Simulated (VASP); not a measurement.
# Ir3O (P6_3/mmc) in VASP: single point with PBE

Aim: the single point of Ir3O with PBE.

Program: VASP 6.6.1. These are calculated values, not measurements. Logs are shortened: lines on timing, memory, paths and dates and some standing lists are left out, and cuts for length are marked.

### Step 1. The cell of the first run

The structure is hexagonal, space group P6_3/mmc (No. 194). The conventional cell has a = 5.186 Å, b = 5.186 Å, c = 4.163 Å, α = 90.00°, β = 90.00°, γ = 120.00°. Within 3.4 Å of Ir (site symmetry mm2) lie 4 O at 2.56 to 2.59 Å and 8 Ir at 2.57 to 2.60 Å. O (site symmetry -6m2) has 12 Ir at 2.56 to 2.59 Å within 3.4 Å.

### Step 2. Single point, PBE, collinear spin

File INCAR:

```
SYSTEM = Ir3O
PREC     = Accurate       ! precision mode
ENCUT    = 520            ! plane-wave cutoff, eV
EDIFF    = 1E-6           ! SCF threshold, eV
ISMEAR   = 0              ! smearing method
SIGMA    = 0.1            ! smearing width, eV
LREAL    = .False.        ! projectors in reciprocal space
LASPH    = .True.         ! aspherical terms in the spheres
NELM     = 150            ! most SCF steps
ALGO     = Normal         ! electronic algorithm
ISIF     = 2              ! what is computed and relaxed
LWAVE    = .False.        ! write WAVECAR
LCHARG   = .False.        ! write CHGCAR
ISPIN    = 2              ! spin polarisation
MAGMOM   = 1 1 1 1 1 1 0 0 ! initial moments
LORBIT   = 11             ! projections on sites
LMAXMIX  = 4              ! l up to which the mixer works
GGA      = PE             ! functional
NBANDS   = 47             ! bands
```

File KPOINTS:

```
regular mesh
0
Gamma
  6 6 4
  0 0 0
```

File POSCAR:

```
Ir3O
1.0
    5.1859831034      0.0000000000      0.0000000000
   -2.5929915517      4.4911931112      0.0000000000
    0.0000000000      0.0000000000      4.1625515979
Ir O
6 2
Direct
    0.8330000000      0.6660000000      0.2500000000
    0.1670000000      0.8330000000      0.7500000000
    0.3340000000      0.1670000000      0.2500000000
    0.1670000000      0.3340000000      0.7500000000
    0.8330000000      0.1670000000      0.2500000000
    0.6660000000      0.8330000000      0.7500000000
    0.3333333333      0.6666666667      0.2500000000
    0.6666666667      0.3333333333      0.7500000000
```

Potentials or basis: VASP PAW PBE potentials, release 64 (Ir, O).

The run is started by

```
$ cat potpaw_PBE.64/Ir/POTCAR potpaw_PBE.64/O/POTCAR > POTCAR
$ mpirun -np 1 vasp_std > vasp.out
```

OUTCAR:

```text
SYSTEM = Ir3O
   PREC = Accurate
   ENCUT = 520
   EDIFF = 1E-6
   ISMEAR = 0
   LREAL = .False.
   LASPH = .True.
   NELM = 150
   ISIF = 2
   ISPIN = 2
   LORBIT = 11
   GGA = PE

 ion  position               nearest neighbor table
   1  0.833  0.666  0.250-   8 2.56   8 2.56   2 2.57   2 2.57   6 2.57   6 2.57   5 2.59   3 2.59
                             7 2.59   7 2.59   5 2.60   3 2.60
   2  0.167  0.833  0.750-   7 2.56   7 2.56   1 2.57   1 2.57   3 2.57   3 2.57   6 2.59   4 2.59
                             8 2.59   8 2.59   6 2.60   4 2.60
   3  0.334  0.167  0.250-   8 2.56   8 2.56   4 2.57   4 2.57   2 2.57   2 2.57   5 2.59   1 2.59
                             7 2.59   7 2.59   5 2.60   1 2.60
   4  0.167  0.334  0.750-   7 2.56   7 2.56   3 2.57   3 2.57   5 2.57   5 2.57   2 2.59   6 2.59
                             8 2.59   8 2.59   2 2.60   6 2.60
   5  0.833  0.167  0.250-   8 2.56   8 2.56   4 2.57   4 2.57   6 2.57   6 2.57   3 2.59   1 2.59
                             7 2.59   7 2.59   3 2.60   1 2.60
   6  0.666  0.833  0.750-   7 2.56   7 2.56   1 2.57   1 2.57   5 2.57   5 2.57   2 2.59   4 2.59
                             8 2.59   8 2.59   2 2.60   4 2.60
   7  0.333  0.667  0.250-   2 2.56   2 2.56   6 2.56   6 2.56   4 2.56   4 2.56   1 2.59   3 2.59
                             5 2.59   5 2.59   1 2.59   3 2.59
   8  0.667  0.333  0.750-   5 2.56   5 2.56   3 2.56   3 2.56   1 2.56   1 2.56   4 2.59   6 2.59
                             2 2.59   2 2.59   4 2.59   6 2.59

  LATTYP: Found a hexagonal cell.
 ALAT       =     5.1859831034
 C/A-ratio  =     0.8026542923

  Lattice vectors:

 A1 = (   5.1859831034,   0.0000000000,   0.0000000000)
 A2 = (  -2.5929915517,   4.4911931112,   0.0000000000)
 A3 = (   0.0000000000,   0.0000000000,   4.1625515979)

Analysis of symmetry for initial positions (statically):
=====================================================================
 Subroutine PRICEL returns:
 Original cell was already a primitive cell.

 Routine SETGRP: Setting up the symmetry group for a
 hexagonal supercell.

 Subroutine GETGRP returns: Found 24 space group operations
 (whereof 12 operations were pure point group operations)
 out of a pool of 24 trial point group operations.

The static configuration has the point symmetry D_3d.
 The point group associated with its full space group is D_6h.

Analysis of symmetry for dynamics (positions and initial velocities):
=====================================================================
 Subroutine PRICEL returns:
 Original cell was already a primitive cell.

 Routine SETGRP: Setting up the symmetry group for a
 hexagonal supercell.

 Subroutine GETGRP returns: Found 24 space group operations
 (whereof 12 operations were pure point group operations)
 out of a pool of 24 trial point group operations.

The dynamic configuration has the point symmetry D_3d.
 The point group associated with its full space group is D_6h.

Analysis of structural, dynamic, and magnetic symmetry:
=====================================================================
 Subroutine PRICEL returns:
 Original cell was already a primitive cell.

 Routine SETGRP: Setting up the symmetry group for a
 hexagonal supercell.

 Subroutine GETGRP returns: Found 24 space group operations
 (whereof 12 operations were pure point group operations)
 out of a pool of 24 trial point group operations.

The overall configuration has the point symmetry D_3d.
 The point group associated with its full space group is D_6h.

 Subroutine INISYM returns: Found 24 space group operations
 (whereof 12 operations are pure point group operations),
 and found     1 'primitive' translations

----------------------------------------------------------------------------------------

                                     Primitive cell

  volume of cell :      96.9510

  direct lattice vectors                    reciprocal lattice vectors
     5.185983103  0.000000000  0.000000000     0.192827470  0.111328992  0.000000000
    -2.592991552  4.491193111  0.000000000     0.000000000  0.222657983  0.000000000
     0.000000000  0.000000000  4.162551598     0.000000000  0.000000000  0.240237262

  length of vectors
     5.185983103  5.185983103  4.162551598     0.222657983  0.222657983  0.240237262

  position of ions in fractional coordinates (direct lattice)
     0.833000000  0.666000000  0.250000000
     0.167000000  0.833000000  0.750000000
     0.334000000  0.167000000  0.250000000
     0.167000000  0.334000000  0.750000000
[... 77 lines left out ...]
   ISPIN  =      2    spin polarized calculation?
   LNONCOLLINEAR =      F non collinear calculations
   LSORBIT =      F    spin-orbit coupling
   LASPH  =      T    aspherical Exc in radial PAW
   ENCUT  =  520.0 eV  38.22 Ry    6.18 a.u.   9.64  9.64  7.74*2*pi/ulx,y,z
   NELM   =    150;   NELMIN=  2; NELMDL= -5     # of ELM steps
   EDIFF  = 0.1E-05   stopping-criterion for ELM
   LREAL  =      F    real-space projection
   EDIFFG = 0.1E-04   stopping-criterion for IOM
   NSW    =      0    number of steps for IOM
   IBRION =     -1    ionic relax: 0-MD 1-quasi-New 2-CG
   NFREE  =      0    steps in history (QN), initial steepest desc. (CG)
   ISIF   =      2    stress and relaxation
   ISYM   =      2    0-nonsym 1-usesym 2-fastsym
   POTIM  = 0.5000    time-step for ionic-motion
   TEBEG  =    0.0;   TEEND  =   0.0 temperature during run
   PSTRESS=    0.0 pullay stress
   NELECT =      66.0000    total number of electrons
   NUPDOWN=      -1.0000    fix difference up-down
   EMIN   =  10.00;   EMAX   =-10.00  energy-range for DOS
   EFERMI =   0.00;   METHOD = LEGACY
   ISMEAR =     0;   SIGMA  =   0.10  broadening in eV -4-tet -1-fermi 0-gaus
   EFERMI_NEDOS =   21; number of points for ismear=-14 and -15
   IALGO  =     38    algorithm
   IMIX   =      4    mixing-type and parameters
     AMIX     =   0.40;   BMIX     =  1.00
     AMIX_MAG =   1.60;   BMIX_MAG =  1.00
  volume/ion in A,a.u.               =      12.12        81.78
  Fermi-wavevector in a.u.,A,eV,Ry     =   1.440142  2.721474 28.218606  2.074009
  Thomas-Fermi vector in A             =   2.558919
   LORBIT       =     11    0 simple, 1 ext, 2 COOP (PROOUT), +10 PAW based schemes
   GGA     = PE    functional components
   LHFCALC =     F    Hartree Fock is set to
   AEXX    =    0.0000 exact exchange contribution
   IVDW    =     0    specifies the selected vdW correction
   LEPSILON=     F    determine dielectric tensor
   LRPA    =     F    only Hartree local field effects (RPA)
 spin polarized calculation
 Gauss-broadening in eV      SIGMA  =   0.10
  energy-cutoff  :      520.00
  volume of cell :       96.95
 maximum number of plane-waves:      2626
 NGX is ok and might be reduce to    40

 number of electron      66.0000000 magnetization       1.0769452

 number of electron      66.0000006 magnetization      -0.0004863

 Free energy of the ion-electron system (eV)
  ---------------------------------------------------
  ext. energy  EPLUGINS =         0.00000000
  ---------------------------------------------------
  free energy    TOTEN  =       -53.05889965 eV

  energy without entropy =      -53.01155357  energy(sigma->0) =      -53.03522661

 E-fermi :   9.8535     XC(G=0): -13.8521

 val. band max:        9.8448979375   @ k =   0.3333   0.0000   0.0000
 cond. band min:       9.9028351058   @ k =   0.3333   0.1667   0.2500
 fundamental gap:      0.0579371682
 Fermi energy:         9.8535044125

 spin component 1

 k-point     1 :       0.0000    0.0000    0.0000
  band No.  band energies     occupation
      1      -9.2950      1.00000
      2      -8.9461      1.00000
      3       0.6712      1.00000
      4       1.6006      1.00000
      5       2.3152      1.00000
      6       2.6502      1.00000
[... 997 lines left out ...]
     44      13.9505      0.00000
     45      19.3781      0.00000
 Fermi energy:         9.8535044125

 spin component 2

 k-point     1 :       0.0000    0.0000    0.0000
  band No.  band energies     occupation
      1      -9.2954      1.00000
      2      -8.9465      1.00000
      3       0.6712      1.00000
      4       1.6006      1.00000
      5       2.3152      1.00000
      6       2.6502      1.00000
[... 997 lines left out ...]
     44      13.9504      0.00000
     45      19.3780      0.00000
 [bands above 45 left out]

------------------------ aborting loop because EDIFF is reached ----------------------------------------

  FORCE on cell =-STRESS in cart. coord.  units (eV):
  Direction    XX          YY          ZZ          XY          YZ          ZX
  --------------------------------------------------------------------------------------
  -------------------------------------------------------------------------------------
  Total       30.3036992     30.3036992     16.1866345     -0.0000000     -0.0000000      0.0000000
  in kB      500.7878367    500.7878368    267.4943957     -0.0000000     -0.0000000      0.0000000
  external PRESSURE =     423.0233564 kB  Pullay stress =       0.0000000 kB

 VOLUME and BASIS-vectors are now :
 -----------------------------------------------------------------------------
  energy-cutoff  :      520.00
  volume of cell :       96.95
      direct lattice vectors                 reciprocal lattice vectors
     5.185983103  0.000000000  0.000000000     0.192827470  0.111328992  0.000000000
    -2.592991552  4.491193111  0.000000000     0.000000000  0.222657983  0.000000000
     0.000000000  0.000000000  4.162551598     0.000000000  0.000000000  0.240237262

 POSITION                                       TOTAL-FORCE (eV/Angst)
 -----------------------------------------------------------------------------------
      2.59299      2.99113      1.04064         0.000000     -2.454208     -0.000000
     -1.29390      3.74116      3.12191         2.125406     -1.227104      0.000000
      1.29909      0.75003      1.04064         2.125406      1.227104      0.000000
      0.00000      1.50006      3.12191         0.000000      2.454208      0.000000
      3.88689      0.75003      1.04064        -2.125406      1.227104     -0.000000
      1.29390      3.74116      3.12191        -2.125406     -1.227104      0.000000
     -0.00000      2.99413      1.04064         0.000000      0.000000      0.000000
      2.59299      1.49706      3.12191         0.000000     -0.000000      0.000000
 -----------------------------------------------------------------------------------
    total drift:                               -0.000000      0.000000      0.000000

  FREE ENERGIE OF THE ION-ELECTRON SYSTEM (eV)
  ---------------------------------------------------
  free  energy   TOTEN  =       -53.0588996468 eV

  energy  without entropy=      -53.0115535688  energy(sigma->0) =      -53.03522661

 total charge

# of ion       s       p       d       tot
------------------------------------------
    1        0.703   0.654   7.155   8.511
    2        0.703   0.654   7.155   8.511
    3        0.703   0.654   7.155   8.511
    4        0.703   0.654   7.155   8.511
    5        0.703   0.654   7.155   8.511
    6        0.703   0.654   7.155   8.511
    7        1.654   3.141   0.000   4.795
    8        1.654   3.141   0.000   4.795
--------------------------------------------------
tot          7.525  10.203  42.929  60.656

 magnetization (x)

# of ion       s       p       d       tot
------------------------------------------
    1       -0.000   0.000  -0.000  -0.000
    2       -0.000   0.000  -0.000  -0.000
    3       -0.000   0.000  -0.000  -0.000
    4       -0.000   0.000  -0.000  -0.000
    5       -0.000   0.000  -0.000  -0.000
    6       -0.000   0.000  -0.000  -0.000
    7        0.000  -0.000   0.000  -0.000
    8        0.000  -0.000   0.000  -0.000
--------------------------------------------------
tot         -0.000  -0.000  -0.000  -0.000
```

It took 4.6 min on 1 thread of Intel Xeon Platinum 8375C at 2.90GHz (Ice Lake), shared host; peak memory 0.33 GiB.

Results:

| Property | Result |
| --- | --- |
| Free energy | -53.0589 eV |
| Pressure | 42.3 GPa |
| Largest force | 2.454 eV/Å |
| Band gap on the k mesh | zero (filled and empty bands overlap) |
| Net moment | 0.00 μB per cell |
| Valence electrons inside the program's atomic spheres | Ir 8.51; O 4.79 |

Forces on the atoms (eV/Å):
```
Ir   0.000 -2.454  0.000
Ir   2.125 -1.227  0.000
Ir   2.125  1.227  0.000
Ir   0.000  2.454  0.000
Ir  -2.125  1.227  0.000
Ir  -2.125 -1.227  0.000
O    0.000  0.000  0.000
O    0.000  0.000  0.000
```

Caveat: the k points lie up to 0.38 Å⁻¹ apart, too coarse for converged energies and pressures of a metal; spin-orbit coupling is left out, which moves the levels of the heavy elements; forces of over 1 eV/Å act on the atoms, so gaps and moduli don't describe the material at rest.

The gap in the log of VASP goes by the Fermi energy; the results here count the filled bands.